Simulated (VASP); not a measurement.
A run of VASP 6.6.1 is set up as follows.

The input INCAR:

```
SYSTEM = AlP
PREC     = Accurate       ! precision mode
ENCUT    = 400            ! plane-wave cutoff, eV
EDIFF    = 1E-6           ! SCF threshold, eV
ISMEAR   = 0              ! smearing method
SIGMA    = 0.05           ! smearing width, eV
LREAL    = .FALSE.        ! projectors in reciprocal space
LASPH    = .TRUE.         ! aspherical terms in the spheres
NELM     = 120            ! most SCF steps
ALGO     = Normal         ! electronic algorithm
ISIF     = 2              ! what is computed and relaxed
LWAVE    = .FALSE.        ! write WAVECAR
LCHARG   = .FALSE.        ! write CHGCAR
LDIPOL   = .TRUE.       
IDIPOL   = 3            
DIPOL    = 0.5 0.5 0.374
GGA      = PE             ! functional
IVDW     = 12             ! dispersion correction
NBANDS   = 16             ! bands
GGA_COMPAT= .FALSE.      
NELMDL   = -8
```

KPOINTS

```
Automatic mesh
0
G
  9 9 1
  0 0 0
```

Contents of POSCAR:

```
AlP
1.0
    3.9268567194      0.0000000000      0.0000000000
   -1.9634283597      3.4007576761      0.0000000000
    0.0000000000      0.0000000000     17.5035401917
Al P
2 2
Direct
    0.3333333333      0.6666666667      0.2570908485
    1.0000000000      1.0000000000      0.4908550803
    0.6666666667      0.3333333333      0.2480350878
    0.6666666667      1.3333333333      0.4999169156
```

Potentials or basis: VASP PAW PBE potentials, release 64 (Al, P).

Launch:

```bash
$ cat potpaw_PBE.64/Al/POTCAR potpaw_PBE.64/P/POTCAR > POTCAR
$ mpirun -np 1 vasp_std > vasp.out
```

Estimate the dispersion energy per atom.

-0.164 eV.

Estimate the band gap on the k mesh.

1.76 eV (least direct gap 1.99 eV).

Caveat: the cell differs from its parent crystal (layers slid over each other, then relaxed in part).

The PBE+D3(BJ) single point behind this (4 atoms in its input) took 61 s on one MPI rank of Intel Xeon 8481C. The host was shared, so the time is rough.
